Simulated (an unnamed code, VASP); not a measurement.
**One calculation of Li2S, two programs**

```xyz
3
Lattice="0.0007 2.8385 2.8749 2.8289 -0.0325 2.9081 2.8066 2.8495 -0.0103" Properties=species:S:1:pos:R:3 pbc="T T T"
Li    1.4764    1.3319    1.4109
Li    4.3336    4.3149    4.2754
S     0.0386    0.0665    0.0988
```

Alike in both runs: task single point; functional PBE; k mesh 4 × 4 × 4; no spin polarisation.

|  | VASP | unnamed code |
| --- | --- | --- |
| version | VASP 6.6.1 | unnamed code |
| potentials or method | VASP PAW PBE potentials, release 64 (Li_sv, S), cutoff 750 eV | plane waves, PAW |
| occupations | gaussian, width 0.01 eV | fixed |
| valence electrons in the cell | 12 | 12 |

```csv
,VASP,unnamed code,unnamed code less VASP
pressure (GPa),0.4,0.5,+0.12
"traceless stress, the component that is largest in VASP (GPa)",1.17,1.16,-0.008
rms of the force components (eV/Å),0.287,0.285,-0.0021
```

Atom by atom the forces differ by 0.002 eV/Å (rms over components). The unnamed code's warnings: stress scf threshold loose.

The k mesh is coarse, so the values compare programs but aren't converged.
